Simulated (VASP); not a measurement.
Li4TmGe:

```
Li Tm Ge
1.0
     3.54316    0.00000    0.00000
     0.00000    4.64120    0.00000
     0.00000    0.00000    7.83588
Li Tm Ge
4 1 1
Cartesian
  1.7716 2.3206 5.5899
  1.7716 2.3206 2.2460
  0.0000 0.0000 5.2233
  0.0000 0.0000 2.6126
  1.7716 0.0000 0.0000
  0.0000 2.3206 0.0000
```

The cell was generated, and may not be a known phase.

| Property | Result |
| --- | --- |
| Program | VASP 6.6.1 |
| Task | relaxation of cell and atoms |
| Functional | PBE |
| Potentials or basis | VASP PAW PBE potentials, release 64 (Li_sv, Tm_3, Ge_d), 4f in core |
| Cutoff | 750 eV |
| k mesh | 10 × 8 × 4 |
| Occupations | gaussian, width 0.1 eV |
| Spin | no spin polarisation |

At the start: pressure 0.1 GPa; volume 21.48 Å³/atom.

**Question.** Where does the relaxation end?

**Answer.** Over 11 steps the energy falls by 5.7 meV/atom and the volume is 21.54 Å³/atom (+0.3 %); space group Pmmm (No. 47, to 0.1 Å) before and after.

The path:
```csv
step,energy change (eV),largest force (eV/Å),pressure (GPa),volume (Å³)
1,0.0000,0.0711,0.09,128.86
2,-0.0103,0.0588,0.08,129.08
3,-0.0292,0.0869,0.04,129.71
4,-0.0300,0.0969,0.03,129.87
5,-0.0300,0.0955,0.03,129.84
6,-0.0320,0.0727,-0.08,130.04
7,-0.0328,0.0465,-0.21,130.27
8,-0.0341,0.0208,-0.01,129.32
9,-0.0341,0.0142,0.03,129.10
10,-0.0341,0.0135,0.05,129.07
11,-0.0343,0.0043,0.01,129.21
```

Final structure:
```
Li Tm Ge
1.0
     3.41513    0.00000    0.00000
     0.00000    4.73848    0.00000
     0.00000    0.00000    7.98468
Li Tm Ge
4 1 1
Cartesian
  1.7076 2.3692 5.6802
  1.7076 2.3692 2.3045
  0.0000 0.0000 5.2795
  0.0000 0.0000 2.7052
  1.7076 0.0000 0.0000
  0.0000 2.3692 0.0000
```

Timing: the PBE cell relaxation behind this (6 atoms in its input) took 19 min on one MPI rank of Intel Xeon 6975P-C (Granite Rapids). Launch command: `mpirun -np 1 vasp_std > vasp.out`. The host was shared, so the time is rough.
